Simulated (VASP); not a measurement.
# HfSiO4 (P2/m) in VASP: single point with PBE

Aim: the single point of HfSiO4 with PBE.

All numbers are computed with VASP 6.6.1; they aren't measurements. Logs are shortened: lines on timing, memory, paths and dates and some standing lists are left out, and cuts for length are marked.

### 1 The cell of the first run

It takes space group P2/m (No. 10, monoclinic). Conventional cell: a = 5.206 Å, b = 3.002 Å, c = 5.296 Å, α = 90.00°, β = 95.46°, γ = 90.00°. Within 2.7 Å of Hf (site symmetry 2/m) lie 6 O at 2.07 to 2.10 Å. Si (site symmetry 2/m) has 6 O at 1.79 to 1.91 Å within 2.4 Å. Within 2.4 Å of O (site symmetry m) lie 1 Si at 1.79 Å and 2 Hf at 2.07 Å. Within 2.6 Å of O (site symmetry m) lie 2 Si at 1.91 Å and 1 Hf at 2.10 Å and 3 O at 2.37 to 2.53 Å.

The cell was generated, and may not be a known phase.

### 2 Single point, PBE

INCAR

```
SYSTEM = HfSiO4
  ALGO = Normal
  EDIFF = 1E-6
  ENCUT = 600
  GGA = PE
  GGA_COMPAT = .FALSE.
  ISIF = 2
  ISMEAR = 0
  LASPH = .TRUE.
  LCHARG = .FALSE.
  LREAL = .FALSE.
  LWAVE = .FALSE.
  NBANDS = 28
  NELM = 120
  PREC = Accurate
  SIGMA = 0.15
```

KPOINTS

```
k-points
0
G
  3 4 3
  0 0 0
```

POSCAR

```
HfSiO4
1.0
    5.2918912285      0.0000000000     -0.2013170702
    0.0000000000      3.0024231100      0.0000000000
   -0.2979661264      0.0000000000      5.1979197491
Hf Si O
1 1 4
Direct
    0.0000000000      0.5000000000      0.5000000000
    0.0000000000      0.0000000000      0.0000000000
    0.8223462482      0.0000000000      0.6893815956
    0.8221684157      0.5000000000      0.1215780602
    0.1778315843      0.5000000000      0.8784219398
    0.1776537518      0.0000000000      0.3106184044
```

Potentials or basis: VASP PAW PBE potentials, release 64 (Hf_pv, Si, O).

The run is started by

```bash
cat potpaw_PBE.64/Hf_pv/POTCAR potpaw_PBE.64/Si/POTCAR potpaw_PBE.64/O/POTCAR > POTCAR
mpirun -np 1 vasp_std > vasp.out
```

OUTCAR:

```text
SYSTEM = HfSiO4
   EDIFF = 1E-6
   ENCUT = 600
   GGA = PE
   ISIF = 2
   ISMEAR = 0
   LASPH = .TRUE.
   LREAL = .FALSE.
   NELM = 120
   PREC = Accurate

 ion  position               nearest neighbor table
   1  0.000  0.500  0.500-   3 2.07   6 2.07   3 2.07   6 2.07   5 2.10   4 2.10   2 3.01   2 3.01
                             2 3.01   2 3.01
   2  0.000  0.000  0.000-   3 1.79   6 1.79   5 1.91   4 1.91   4 1.91   5 1.91   1 3.01   1 3.01
                             1 3.01   1 3.01
   3  0.822  0.000  0.689-   2 1.79   1 2.07   1 2.07
   4  0.822  0.500  0.122-   2 1.91   2 1.91   1 2.10
   5  0.178  0.500  0.878-   2 1.91   2 1.91   1 2.10
   6  0.178  0.000  0.311-   2 1.79   1 2.07   1 2.07

  LATTYP: Found a simple monoclinic cell.
 ALAT       =     5.2064530662
 B/A-ratio  =     0.5766734227
 C/A-ratio  =     1.0171452781
 COS(beta)  =    -0.0951415408

  Lattice vectors:

 A1 = (  -0.2979661264,   0.0000000000,   5.1979197491)
 A2 = (   0.0000000000,  -3.0024231100,   0.0000000000)
 A3 = (   5.2918912285,   0.0000000000,  -0.2013170702)

Analysis of symmetry for initial positions (statically):
=====================================================================
 Subroutine PRICEL returns:
 Original cell was already a primitive cell.

 Routine SETGRP: Setting up the symmetry group for a
 simple monoclinic supercell.

 Subroutine GETGRP returns: Found  4 space group operations
 (whereof  4 operations were pure point group operations)
 out of a pool of  4 trial point group operations.

The static configuration has the point symmetry C_2h.

Analysis of symmetry for dynamics (positions and initial velocities):
=====================================================================
 Subroutine PRICEL returns:
 Original cell was already a primitive cell.

 Routine SETGRP: Setting up the symmetry group for a
 simple monoclinic supercell.

 Subroutine GETGRP returns: Found  4 space group operations
 (whereof  4 operations were pure point group operations)
 out of a pool of  4 trial point group operations.

The dynamic configuration has the point symmetry C_2h.

 Subroutine INISYM returns: Found  4 space group operations
 (whereof  4 operations are pure point group operations),
 and found     1 'primitive' translations

----------------------------------------------------------------------------------------
[... 85 lines left out ...]
   ISPIN  =      1    spin polarized calculation?
   LNONCOLLINEAR =      F non collinear calculations
   LSORBIT =      F    spin-orbit coupling
   LASPH  =      T    aspherical Exc in radial PAW
   ENCUT  =  600.0 eV  44.10 Ry    6.64 a.u.  10.58  6.00 10.40*2*pi/ulx,y,z
   NELM   =    120;   NELMIN=  2; NELMDL= -5     # of ELM steps
   EDIFF  = 0.1E-05   stopping-criterion for ELM
   LREAL  =      F    real-space projection
[... 7 lines left out ...]
   TEBEG  =    0.0;   TEEND  =   0.0 temperature during run
   PSTRESS=    0.0 pullay stress
   NELECT =      38.0000    total number of electrons
   NUPDOWN=      -1.0000    fix difference up-down
   EMIN   =  10.00;   EMAX   =-10.00  energy-range for DOS
   EFERMI =   0.00;   METHOD = LEGACY
   ISMEAR =     0;   SIGMA  =   0.15  broadening in eV -4-tet -1-fermi 0-gaus
   EFERMI_NEDOS =   21; number of points for ismear=-14 and -15
   IALGO  =     38    algorithm
   IMIX   =      4    mixing-type and parameters
     AMIX     =   0.40;   BMIX     =  1.00
     AMIX_MAG =   1.60;   BMIX_MAG =  1.00
  volume/ion in A,a.u.               =      13.73        92.69
  Fermi-wavevector in a.u.,A,eV,Ry     =   1.264779  2.390086 21.764773  1.599666
  Thomas-Fermi vector in A             =   2.398066
   LORBIT       =      0    0 simple, 1 ext, 2 COOP (PROOUT), +10 PAW based schemes
   GGA     = PE    functional components
   LHFCALC =     F    Hartree Fock is set to
   AEXX    =    0.0000 exact exchange contribution
   IVDW    =     0    specifies the selected vdW correction
   LEPSILON=     F    determine dielectric tensor
   LRPA    =     F    only Hartree local field effects (RPA)
 non-spin polarized calculation
 Gauss-broadening in eV      SIGMA  =   0.15
  energy-cutoff  :      600.00
  volume of cell :       82.41
 maximum number of plane-waves:      2768
 NGX is ok and might be reduce to    42
   NGX = 21   NGY = 11   NGZ = 21

 number of electron      37.9999995 magnetization

 Free energy of the ion-electron system (eV)
  ---------------------------------------------------
  ext. energy  EPLUGINS =         0.00000000
  ---------------------------------------------------
  free energy    TOTEN  =       -51.29722894 eV

  energy without entropy =      -51.29722894  energy(sigma->0) =      -51.29722894

 E-fermi :   1.8143     XC(G=0):  -9.3846

 val. band max:        1.1874740469   @ k =   0.0000   0.5000   0.0000
 cond. band min:       4.0108044004   @ k =   0.0000   0.0000   0.0000
 fundamental gap:      2.8233303534
 Fermi energy:         1.8142526431

 k-point     1 :       0.0000    0.0000    0.0000
  band No.  band energies     occupation
      1     -28.4964      2.00000
      2     -28.4262      2.00000
      3     -28.0811      2.00000
      4     -18.1416      2.00000
      5     -15.7986      2.00000
      6     -15.7923      2.00000
[... 454 lines left out ...]
     27      11.6438      0.00000
     28      13.0213      0.00000

------------------------ aborting loop because EDIFF is reached ----------------------------------------

  FORCE on cell =-STRESS in cart. coord.  units (eV):
  Direction    XX          YY          ZZ          XY          YZ          ZX
  --------------------------------------------------------------------------------------
  -------------------------------------------------------------------------------------
  Total       -0.2851459     -0.5462424     -0.8661747      0.0000000      0.0000000      0.0516195
  in kB       -5.5438758    -10.6201772    -16.8403786      0.0000000      0.0000000      1.0035982
  external PRESSURE =     -11.0014772 kB  Pullay stress =       0.0000000 kB

 VOLUME and BASIS-vectors are now :
 -----------------------------------------------------------------------------
  energy-cutoff  :      600.00
  volume of cell :       82.41
      direct lattice vectors                 reciprocal lattice vectors
     5.291891228  0.000000000 -0.201317070     0.189381353  0.000000000  0.010856118
     0.000000000  3.002423110  0.000000000     0.000000000  0.333064316  0.000000000
    -0.297966126  0.000000000  5.197919749     0.007334799  0.000000000  0.192805116

 POSITION                                       TOTAL-FORCE (eV/Angst)
 -----------------------------------------------------------------------------------
     -0.14898      1.50121      2.59896        -0.000000      0.000000      0.000000
      0.00000      0.00000      0.00000        -0.000000      0.000000      0.000000
      4.14635      0.00000      3.41780         0.129598      0.000000     -0.161616
      4.31460      1.50121      0.46644         0.051805      0.000000      0.127823
      0.67933      1.50121      4.53017        -0.051805     -0.000000     -0.127823
      0.84757      0.00000      1.57880        -0.129598      0.000000      0.161616
 -----------------------------------------------------------------------------------
    total drift:                                0.000000     -0.000000     -0.000000

  FREE ENERGIE OF THE ION-ELECTRON SYSTEM (eV)
  ---------------------------------------------------
  free  energy   TOTEN  =       -51.2972289355 eV

  energy  without entropy=      -51.2972289354  energy(sigma->0) =      -51.29722894
```

stdout:

```text
POSCAR found type information on POSCAR HfSiO
 POSCAR found :  3 types and       6 ions
 scaLAPACK will be used
 LDA part: xc-table for (Slater+PW92), standard interpolation
 POSCAR, INCAR and KPOINTS ok, starting setup
 FFT: planning ... GRIDC
 FFT: planning ... GRID_SOFT
 FFT: planning ... GRID
 WAVECAR not read
 entering main loop
```

It took 39 s on 1 thread of Intel Xeon 8481C, shared host; peak memory 0.21 GiB.

Results:

```yaml
Free_energy: -51.2972 eV
Pressure: -1.1 GPa
Largest_force: 0.207 eV/Å
Band_gap_on_the_k_mesh: 2.82 eV (least direct gap 3.10 eV)
```

Forces on the atoms (eV/Å):
```
Hf   0.000  0.000  0.000
Si   0.000  0.000  0.000
O    0.130  0.000 -0.162
O    0.052  0.000  0.128
O   -0.052  0.000 -0.128
O   -0.130  0.000  0.162
```

Stress tensor (GPa, compression positive):
```
-0.55  0.00  0.10
 0.00 -1.06  0.00
 0.10  0.00 -1.68
```

Levels at points of the mesh, in eV from the valence-band top:
```tsv
k point	band 17	band 18	band 19	band 20	band 21	band 22
(0.00, 0.00, 0.00)	-0.78	-0.60	-0.28	2.82	4.37	5.92
(0.00, 0.50, 0.00)	-1.56	-0.61	0.00	4.30	4.57	7.63
```

Caveat: the k points lie up to 0.52 Å⁻¹ apart; spin-orbit coupling is left out, which moves the levels of the heavy elements. A k mesh can miss the band edges.
